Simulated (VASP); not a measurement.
Wanted: the native input for a VASP 6.6.1 run.

```
Task                   : single point
Functional             : LDA
Potentials or basis    : VASP PAW LDA potentials, release 64 (B, N)
Cutoff                 : 600 eV
k mesh                 : 12 × 12 × 4
Occupations            : gaussian, width 0.02 eV
Spin                   : no spin polarisation
Dipole correction      : no
Further INCAR settings : ALGO = Normal; EDIFF = 1e-06; NBANDS = 16
```

The structure of BN lies in POSCAR:

```
BN
1.0
    2.4889496140      0.0000000000      0.0000000000
   -1.2444748070      2.1554935944      0.0000000000
    0.0000000000      0.0000000000      6.4930494206
B N
2 2
Direct
    0.3333333333      0.6666666667      0.2500000000
    0.6666666667      0.3333333333      0.7500000000
    0.3333333333      0.6666666667      0.7500000000
    0.6666666667      0.3333333333      0.2500000000
```

These files were run (other wordings do the same):

INCAR

```
SYSTEM = BN
ALGO     = Normal         ! electronic algorithm
EDIFF    = 1E-6           ! SCF threshold, eV
ENCUT    = 600            ! plane-wave cutoff, eV
GGA_COMPAT= .FALSE.      
ISIF     = 2              ! what is computed and relaxed
ISMEAR   = 0              ! smearing method
LASPH    = .TRUE.         ! aspherical terms in the spheres
LCHARG   = .TRUE.         ! write CHGCAR
LELF     = .TRUE.         ! ELF
LREAL    = .FALSE.        ! projectors in reciprocal space
LVHAR    = .TRUE.       
LWAVE    = .FALSE.        ! write WAVECAR
NBANDS   = 16             ! bands
NELM     = 120            ! most SCF steps
PREC     = Accurate       ! precision mode
SIGMA    = 0.02           ! smearing width, eV
```

KPOINTS

```
k-points
0
G
  12 12 4
  0 0 0
```

Potentials or basis: VASP PAW LDA potentials, release 64 (B, N).

The run is started by

```bash
$ cat potpaw_LDA.64/B/POTCAR potpaw_LDA.64/N/POTCAR > POTCAR
$ mpirun -np 1 vasp_std > vasp.out
```

It gave:

The pressure is 0.3 GPa and the band gap on the k mesh is 4.05 eV (least direct gap 4.47 eV).

It took 69 s on 1 thread of Intel Xeon 8481C, on a shared host, peak memory 0.15 GiB.
